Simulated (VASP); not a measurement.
# Si2W (I4/mmm) in VASP: single point with PBEsol

Aim: the single point of Si2W with PBEsol.

Everything below comes from runs of VASP 6.6.1. Logs are shortened: lines on timing, memory, paths and dates and some standing lists are left out, and cuts for length are marked.

### Step 1. The cell of the first run

Symmetry: I4/mmm, No. 139, tetragonal system. Conventional cell: a = 3.202 Å, b = 3.202 Å, c = 7.821 Å, α = 90.00°, β = 90.00°, γ = 90.00°. Within 3.4 Å of Si (site symmetry 4mm) lie 9 Si at 2.59 to 3.20 Å and 5 W at 2.61 to 2.62 Å. Within 3.4 Å of W (site symmetry 4/mmm) lie 10 Si at 2.61 to 2.62 Å and 4 W at 3.20 Å.

### Step 2. Single point, PBEsol

Input file INCAR:

```
SYSTEM = Si2W
PREC = Accurate
ENCUT = 500
EDIFF = 1E-6
ISMEAR = -1
SIGMA = 0.15
LREAL = .FALSE.
LASPH = .TRUE.
NELM = 120
ALGO = Normal
ISIF = 2
LWAVE = .FALSE.
LCHARG = .FALSE.
GGA = PS
NBANDS = 18
GGA_COMPAT = .FALSE.
```

Input file KPOINTS:

```
Automatic mesh
0
G
  18 18 18
  0 0 0
```

Input file POSCAR:

```
Si2W
1.0
   -1.6010956199      1.6010956199      3.9105723922
    1.6010956199     -1.6010956199      3.9105723922
    1.6010956199      1.6010956199     -3.9105723922
Si W
2 1
Direct
    0.3344080993      0.3344080993      0.0000000000
    0.6655919007      0.6655919007      0.0000000000
    0.0000000000      0.0000000000      0.0000000000
```

Potentials or basis: VASP PAW PBE potentials, release 64 (Si, W_sv).

Command:

```console
$ cat potpaw_PBE.64/Si/POTCAR potpaw_PBE.64/W_sv/POTCAR > POTCAR
$ mpirun -np 1 vasp_std > vasp.out
```

OUTCAR:

```text
SYSTEM = Si2W
   PREC = Accurate
   ENCUT = 500
   EDIFF = 1E-6
   ISMEAR = -1
   LREAL = .FALSE.
   LASPH = .TRUE.
   NELM = 120
   ISIF = 2
   GGA = PS

 ion  position               nearest neighbor table
   1  0.334  0.334  0.000-   2 2.59   3 2.61   3 2.61   3 2.61   3 2.61   3 2.62   2 2.62   2 2.62
                             2 2.62   2 2.62
   2  0.666  0.666  0.000-   1 2.59   3 2.61   3 2.61   3 2.61   3 2.61   3 2.62   1 2.62   1 2.62
                             1 2.62   1 2.62
   3  0.000  0.000  0.000-   2 2.61   2 2.61   1 2.61   1 2.61   2 2.61   2 2.61   1 2.61   1 2.61
                             1 2.62   2 2.62

  LATTYP: Found a body centered tetragonal cell.
 ALAT       =     3.2021912398
 C/A-ratio  =     2.4424352572

  Lattice vectors:

 A1 = (  -1.6010956199,   1.6010956199,   3.9105723922)
 A2 = (   1.6010956199,  -1.6010956199,   3.9105723922)
 A3 = (   1.6010956199,   1.6010956199,  -3.9105723922)

Analysis of symmetry for initial positions (statically):
=====================================================================
 Subroutine PRICEL returns:
 Original cell was already a primitive cell.

 Routine SETGRP: Setting up the symmetry group for a
 body centered tetragonal supercell.

 Subroutine GETGRP returns: Found 16 space group operations
 (whereof 16 operations were pure point group operations)
 out of a pool of 16 trial point group operations.

The static configuration has the point symmetry D_4h.

Analysis of symmetry for dynamics (positions and initial velocities):
=====================================================================
 Subroutine PRICEL returns:
 Original cell was already a primitive cell.

 Routine SETGRP: Setting up the symmetry group for a
 body centered tetragonal supercell.

 Subroutine GETGRP returns: Found 16 space group operations
 (whereof 16 operations were pure point group operations)
 out of a pool of 16 trial point group operations.

The dynamic configuration has the point symmetry D_4h.

 Subroutine INISYM returns: Found 16 space group operations
 (whereof 16 operations are pure point group operations),
 and found     1 'primitive' translations

----------------------------------------------------------------------------------------

                                     Primitive cell

  volume of cell :      40.0991

  direct lattice vectors                    reciprocal lattice vectors
    -1.601095620  1.601095620  3.910572392     0.000000000  0.312286158  0.127858520
     1.601095620 -1.601095620  3.910572392     0.312286158  0.000000000  0.127858520
     1.601095620  1.601095620 -3.910572392     0.312286158  0.312286158  0.000000000

  length of vectors
     4.518804134  4.518804134  4.518804134     0.337446953  0.337446953  0.441639320

  position of ions in fractional coordinates (direct lattice)
     0.334408099  0.334408099  0.000000000
     0.665591901  0.665591901  0.000000000
     0.000000000  0.000000000  0.000000000

  ion indices of the primitive-cell ions
   primitive index   ion index
                 1           1
                 2           2
                 3           3

----------------------------------------------------------------------------------------

 KPOINTS: Automatic mesh

Automatic generation of k-mesh.
 Grid dimensions read from file:
 generate k-points for:   18   18   18

 Generating k-lattice:

  Cartesian coordinates                     Fractional coordinates (reciprocal lattice)
     0.000000000  0.017349231  0.007103251     0.055555556 -0.000000000  0.000000000
     0.017349231  0.000000000  0.007103251    -0.000000000  0.055555556  0.000000000
     0.017349231  0.017349231  0.000000000     0.000000000  0.000000000  0.055555556

  Length of vectors
     0.018747053  0.018747053  0.024535518

  Shift w.r.t. Gamma in fractional coordinates (k-lattice)
     0.000000000  0.000000000  0.000000000

 Subroutine IBZKPT returns following result:
 ===========================================

 Found    480 irreducible k-points:

 Following reciprocal coordinates:
            Coordinates               Weight
  0.000000  0.000000  0.000000      1.000000
  0.055556 -0.000000  0.000000      8.000000
  0.111111 -0.000000  0.000000      8.000000
  0.166667 -0.000000  0.000000      8.000000
  0.222222 -0.000000  0.000000      8.000000
  0.277778 -0.000000  0.000000      8.000000
[... 16 lines left out ...]
 -0.277778  0.055556 -0.000000     16.000000
 -0.222222  0.055556  0.000000     16.000000
 [... further k-points ...]
   k-points           NKPTS =    480   k-points in BZ     NKDIM =    480   number of bands    NBANDS=     18
   number of dos      NEDOS =    301   number of ions     NIONS =      3
   total plane-waves  NPLWV =  46656
   dimension x,y,z NGX =    36 NGY =   36 NGZ =   36
   dimension x,y,z NGXF=    72 NGYF=   72 NGZF=   72
   ions per type =               2   1
   NGX,Y,Z   is equivalent  to a cutoff of  13.24, 13.24, 13.24 a.u.
   NGXF,Y,Z  is equivalent  to a cutoff of  26.49, 26.49, 26.49 a.u.
 SYSTEM =  Si2W
   PREC   = accura    normal or accurate (medium, high low for compatibility)
   ISTART =      0    job   : 0-new  1-cont  2-samecut
   ICHARG =      2    charge: 1-file 2-atom 10-const
   ISPIN  =      1    spin polarized calculation?
   LNONCOLLINEAR =      F non collinear calculations
   LSORBIT =      F    spin-orbit coupling
   LASPH  =      T    aspherical Exc in radial PAW
   ENCUT  =  500.0 eV  36.75 Ry    6.06 a.u.   8.24  8.24  8.24*2*pi/ulx,y,z
   NELM   =    120;   NELMIN=  2; NELMDL= -5     # of ELM steps
   EDIFF  = 0.1E-05   stopping-criterion for ELM
   LREAL  =      F    real-space projection
   EDIFFG = 0.1E-04   stopping-criterion for IOM
   NSW    =      0    number of steps for IOM
   IBRION =     -1    ionic relax: 0-MD 1-quasi-New 2-CG
   NFREE  =      0    steps in history (QN), initial steepest desc. (CG)
   ISIF   =      2    stress and relaxation
   ISYM   =      2    0-nonsym 1-usesym 2-fastsym
   POTIM  = 0.5000    time-step for ionic-motion
   TEBEG  =    0.0;   TEEND  =   0.0 temperature during run
   PSTRESS=    0.0 pullay stress
   NELECT =      22.0000    total number of electrons
   NUPDOWN=      -1.0000    fix difference up-down
   EMIN   =  10.00;   EMAX   =-10.00  energy-range for DOS
   EFERMI =   0.00;   METHOD = LEGACY
   ISMEAR =    -1;   SIGMA  =   0.15  broadening in eV -4-tet -1-fermi 0-gaus
   EFERMI_NEDOS =   21; number of points for ismear=-14 and -15
   IALGO  =     38    algorithm
   IMIX   =      4    mixing-type and parameters
     AMIX     =   0.40;   BMIX     =  1.00
     AMIX_MAG =   1.60;   BMIX_MAG =  1.00
  volume/ion in A,a.u.               =      13.37        90.20
  Fermi-wavevector in a.u.,A,eV,Ry     =   1.340204  2.532618 24.438045  1.796146
  Thomas-Fermi vector in A             =   2.468535
   LORBIT       =      0    0 simple, 1 ext, 2 COOP (PROOUT), +10 PAW based schemes
   GGA     = PS    functional components
   LHFCALC =     F    Hartree Fock is set to
   AEXX    =    0.0000 exact exchange contribution
   IVDW    =     0    specifies the selected vdW correction
   LEPSILON=     F    determine dielectric tensor
   LRPA    =     F    only Hartree local field effects (RPA)
 non-spin polarized calculation
  energy-cutoff  :      500.00
  volume of cell :       40.10
 maximum number of plane-waves:      1036
 NGX is ok and might be reduce to    36

 number of electron      21.9999999 magnetization

 Free energy of the ion-electron system (eV)
  ---------------------------------------------------
  ext. energy  EPLUGINS =         0.00000000
  ---------------------------------------------------
  free energy    TOTEN  =       -26.65172405 eV

  energy without entropy =      -26.62235429  energy(sigma->0) =      -26.63703917

 E-fermi :  11.9892     XC(G=0): -12.6465

 val. band max:       11.9535689700   @ k =  -0.3889   0.5000   0.3333
 cond. band min:      12.0318925211   @ k =  -0.3889  -0.4444   0.3333
 fundamental gap:      0.0783235511
 Fermi energy:        11.9891630824

 k-point     1 :       0.0000    0.0000    0.0000
  band No.  band energies     occupation
      1     -61.8119      2.00000
      2     -26.0892      2.00000
      3     -26.0553      2.00000
      4     -26.0553      2.00000
      5      -2.1617      2.00000
      6       5.0648      2.00000
[... 10 lines left out ...]
     17      17.7182      0.00000
     18      17.7182      0.00000

 k-point     2 :       0.0556   -0.0000    0.0000
  band No.  band energies     occupation
      1     -61.8116      2.00000
      2     -26.0887      2.00000
      3     -26.0622      2.00000
      4     -26.0546      2.00000
      5      -2.1020      2.00000
      6       5.0718      2.00000
[... 10 lines left out ...]
     17      17.7227      0.00000
     18      17.9463      0.00000

 k-point     3 :       0.1111   -0.0000    0.0000
  band No.  band energies     occupation
      1     -61.8109      2.00000
      2     -26.0872      2.00000
      3     -26.0823      2.00000
      4     -26.0528      2.00000
      5      -1.9243      2.00000
      6       5.0831      2.00000
[... 10 lines left out ...]
     17      17.7825      0.00000
     18      18.5009      0.00000

 k-point     4 :       0.1667   -0.0000    0.0000
  band No.  band energies     occupation
      1     -61.8099      2.00000
      2     -26.1131      2.00000
      3     -26.0848      2.00000
      4     -26.0500      2.00000
      5      -1.6325      2.00000
      6       5.0642      2.00000
[... 375 lines left out ...]
      4     -26.0461      2.00000
      5      -0.1893      2.00000
      6       4.2517      2.00000
[... 10 lines left out ...]
     17      19.3495      0.00000
     18      20.2901      0.00000

 k-point    23 :      -0.2778    0.0556   -0.0000
  band No.  band energies     occupation
      1     -61.8069      2.00000
      2     -26.1891      2.00000
      3     -26.0775      2.00000
      4     -26.0496      2.00000
      5      -0.7617      2.00000
      6       4.8364      2.00000
[... 10 lines left out ...]
     17      19.0750      0.00000
     18      20.1133      0.00000

 k-point    24 :      -0.2222    0.0556    0.0000
  band No.  band energies     occupation
      1     -61.8083      2.00000
      2     -26.1496      2.00000
      3     -26.0806      2.00000
      4     -26.0533      2.00000
      5      -1.2443      2.00000
      6       5.2125      2.00000
[... 10 lines left out ...]
     17      18.3655      0.00000
     18      20.2317      0.00000

 [... further k-points ...]
[... 5 lines left out ...]
  --------------------------------------------------------------------------------------
  -------------------------------------------------------------------------------------
  Total        0.0835183      0.0835183      0.0670012      0.0000000      0.0000000      0.0000000
  in kB        3.3370088      3.3370088      2.6770592      0.0000000      0.0000000      0.0000000
  external PRESSURE =       3.1170256 kB  Pullay stress =       0.0000000 kB

 VOLUME and BASIS-vectors are now :
 -----------------------------------------------------------------------------
  energy-cutoff  :      500.00
  volume of cell :       40.10
      direct lattice vectors                 reciprocal lattice vectors
    -1.601095620  1.601095620  3.910572392     0.000000000  0.312286158  0.127858520
     1.601095620 -1.601095620  3.910572392     0.312286158  0.000000000  0.127858520
     1.601095620  1.601095620 -3.910572392     0.312286158  0.312286158  0.000000000

 POSITION                                       TOTAL-FORCE (eV/Angst)
 -----------------------------------------------------------------------------------
      0.00000      0.00000      2.61545        -0.000000     -0.000000     -0.005247
      0.00000      0.00000      5.20569        -0.000000     -0.000000      0.005247
      0.00000      0.00000      0.00000         0.000000      0.000000     -0.000000
 -----------------------------------------------------------------------------------
    total drift:                                0.000000     -0.000000      0.000000

  FREE ENERGIE OF THE ION-ELECTRON SYSTEM (eV)
  ---------------------------------------------------
  free  energy   TOTEN  =       -26.6517240522 eV

  energy  without entropy=      -26.6223542939  energy(sigma->0) =      -26.63703917
```

Wall time 7.5 min (1 thread of Intel Xeon 8481C, shared host); peak memory 0.45 GiB.

Results:

```
Free energy            : -26.6517 eV
Pressure               : 0.3 GPa
Largest force          : 0.005 eV/Å
Band gap on the k mesh : zero (bands 11 and 12 overlap by 1.31 eV)
```

Forces on the atoms (eV/Å):
```
Si   0.000  0.000 -0.005
Si   0.000  0.000  0.005
W    0.000  0.000  0.000
```

Levels at points of the mesh, in eV from the Fermi level:
| k point | band 9 | band 10 | band 11 | band 12 | band 13 | band 14 |
| --- | --- | --- | --- | --- | --- | --- |
| (0.00, 0.00, 0.00) | -2.87 | -2.87 | 0.62 | 2.81 | 2.86 | 3.14 |
| (0.50, 0.00, 0.00) | -2.82 | -2.81 | -0.46 | 2.72 | 2.81 | 3.95 |
| (0.50, 0.50, 0.00) | -5.06 | -3.32 | -1.75 | 2.81 | 2.99 | 3.15 |
| (0.50, 0.50, 0.50) | -0.82 | -0.82 | -0.52 | -0.52 | 0.80 | 4.50 |

Caveat: the PAW data sets were made with another functional, which shifts forces and pressure a little; spin-orbit coupling is left out, which moves the levels of the heavy elements.

The gap in the log of VASP goes by the Fermi energy; the results here count the filled bands.